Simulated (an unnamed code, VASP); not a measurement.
One calculation of Ge2Sb2Te, two programs

Contents of INCAR:

```
SYSTEM = Ge2Sb2Te
PREC = Accurate
ENCUT = 600
EDIFF = 1E-7
ISMEAR = 0
SIGMA = 0.1
LREAL = .False.
LASPH = .True.
NELM = 100
ALGO = Normal
ISIF = 3
LWAVE = .False.
LCHARG = .False.
GGA = PE
IBRION = 2
NSW = 90
EDIFFG = -0.04
```

The input KPOINTS:

```
Automatic mesh
0
Gamma
  4 4 4
  0 0 0
```

POSCAR

```
Ge2Sb2Te
1.0
    0.0000000000      3.0619506300      6.7495969200
    3.0285772300      0.0000000000      6.7495969200
    3.0285772300      3.0619506300      0.0000000000
Ge Sb Te
2 2 1
Direct
    0.3612000000      0.3612000000      0.6388000000
    0.6388000000      0.6388000000      0.3612000000
    0.7500000000      0.7500000000      0.7500000000
    0.2500000000      0.2500000000      0.2500000000
    0.0000000000      0.0000000000      0.0000000000
```

Input for the unnamed code:

```yaml
crystal:
  lattice:
    - [0.0, 3.06195063, 6.74959692]
    - [3.02857723, 0.0, 6.74959692]
    - [3.02857723, 3.06195063, 0.0]
  atoms:
    - { symbol: Ge, position: [0.3612, 0.3612, 0.6388] }
    - { symbol: Ge, position: [0.6388, 0.6388, 0.3612] }
    - { symbol: Sb, position: [0.75, 0.75, 0.75] }
    - { symbol: Sb, position: [0.25, 0.25, 0.25] }
    - { symbol: Te, position: [0.0, 0.0, 0.0] }
basis:
  ecutwfc: 420
kpoints:
  mp_grid: { grid: [4, 4, 4] }
hamiltonian:
  xc: pbe
scf:
  occupations: { method: gaussian, width: 0.1 }
  lower_state_search: "off"
output:
  forces: true
  stress: true
  eigenvalues: true
relax:
  adjacent_minimum: "off"
  f_tol: 0.04
  max_steps: 70
  cell: { stress_tol: 0.4 }
```

Alike in both runs: task relaxation of cell and atoms; functional PBE; k mesh 4 × 4 × 4; occupations gaussian, width 0.1 eV; no spin polarisation.

|  | VASP | unnamed code |
| --- | --- | --- |
| version | VASP 6.6.1 | unnamed code |
| potentials or method | VASP PAW PBE potentials, release 64 (Ge_d, Sb, Te) | scalar-relativistic, plane waves, PAW |
| plane-wave cutoff (eV) | 600 | 420 |
| valence electrons in the cell | 44 | 74 |

```csv
,VASP,unnamed code,unnamed code less VASP
"gap on the k mesh at the Fermi level, each at its own relaxed structure (eV)",none,none,-
relaxed volume (Å³/atom),26.77,26.72,-0.048
relaxed length of the cell vector where the two differ most in proportion (Å),8.165,8.132,-0.0325
```

A gap of «none» marks a metal or a gap that the smearing closes. VASP's potentials hold 44 valence electrons a cell and the unnamed code's 74, so a difference there can come from the potentials and not from the codes.

The k mesh is coarse, so the values compare programs but aren't converged. Neither program's run includes spin-orbit coupling.

How long it took:

|  | unnamed code | VASP |
| --- | --- | --- |
| wall time | 174 s | not given |
| run on | 1 thread | 1 core |
| processor | AMD EPYC (Zen 3) | AMD EPYC 9R45 (Zen 5) |
| launch command | `dft run input.yaml --threads 1 --pin off --max-ram 2560MiB --backend cpu --events-out ev --progress --plain --runs-dir out` | `mpirun -np 1 vasp_std > vasp.out` |

Each run was timed once on a host shared with other jobs, which can slow it. The unnamed code's time covers its whole relaxation, of 11 steps. The unnamed code was a development build.
